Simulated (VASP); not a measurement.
Write the native input for VASP 6.6.1 that does the following.

```yaml
Task: single point
Functional: r2SCAN
Potentials_or_basis: VASP PAW PBE potentials, release 64 (Ti_sv, Si)
Cutoff: 550 eV
k_mesh: 14 × 14 × 10
Occupations: fermi-dirac, width 0.05 eV
Spin: collinear spin, zero start
Starting_moments: "[0.0, 0.0] μB"
Fixed_moment: 0 μB
Dipole_correction: no
Further_INCAR_settings: ALGO = Normal; EDIFF = 1e-06; NBANDS = 19
```

The system is TiSi.

```
CELL_PARAMETERS angstrom
1.81618 -2.11762 0.00000
1.81618 2.11762 0.00000
0.00000 0.00000 3.80393
ATOMIC_POSITIONS crystal
Ti 0.50000 0.50000 0.00000
Si 0.00000 0.00000 0.50000
```

These files were run (other wordings do the same):

POSCAR

```
TiSi
1.0
    1.8161780000     -2.1176240000      0.0000000000
    1.8161780000      2.1176240000      0.0000000000
    0.0000000000      0.0000000000      3.8039340000
Ti Si
1 1
Direct
    0.5000000000      0.5000000000      0.0000000000
    0.0000000000      0.0000000000      0.5000000000
```

INCAR.step1

```
SYSTEM = TiSi
ALGO = Normal ; EDIFF = 1E-5
ENCUT = 550 ; GGA = PE
GGA_COMPAT = .FALSE. ; ISMEAR = -1
ISPIN = 2 ; LASPH = .TRUE.
LCHARG = .FALSE. ; LMAXMIX = 4
LREAL = .FALSE. ; LWAVE = .TRUE.
MAGMOM = 0 0 ; NBANDS = 19
NELM = 200 ; NUPDOWN = 0.0
PREC = Accurate ; SIGMA = 0.05
```

INCAR.step2

```
SYSTEM = TiSi
ALGO = Normal ; EDIFF = 1E-6
ENCUT = 550 ; GGA_COMPAT = .FALSE.
ISIF = 2 ; ISMEAR = -1
ISPIN = 2 ; ISTART = 1
LASPH = .TRUE. ; LCHARG = .FALSE.
LMAXMIX = 4 ; LMIXTAU = .TRUE.
LORBIT = 11 ; LREAL = .FALSE.
LWAVE = .FALSE. ; MAGMOM = 0 0
METAGGA = R2SCAN ; NBANDS = 19
NELM = 200 ; NUPDOWN = 0.0
PREC = Accurate ; SIGMA = 0.05
```

KPOINTS

```
k-points
0
G
  14 14 10
  0 0 0
```

Potentials or basis: VASP PAW PBE potentials, release 64 (Ti_sv, Si).

Launch:

```sh
$ cat potpaw_PBE.64/Ti_sv/POTCAR potpaw_PBE.64/Si/POTCAR > POTCAR
$ cp INCAR.step1 INCAR
$ mpirun -np 1 vasp_std > vasp.out
$ cp INCAR.step2 INCAR
$ mpirun -np 1 vasp_std > vasp.out
```

It gave:

```
Pressure                                              : -1.3 GPa
Net moment                                            : 0.00 μB per cell
Valence electrons inside the program's atomic spheres : Ti 10.34; Si 1.65
```

Caveat: the PAW data sets were made with another functional, which shifts forces and pressure a little; the total moment is fixed, so each spin has its own Fermi level.

Wall time 17 min on 1 thread of Oxide Virtual Turin-like Processor, with other jobs on the host, peak memory 0.38 GiB.
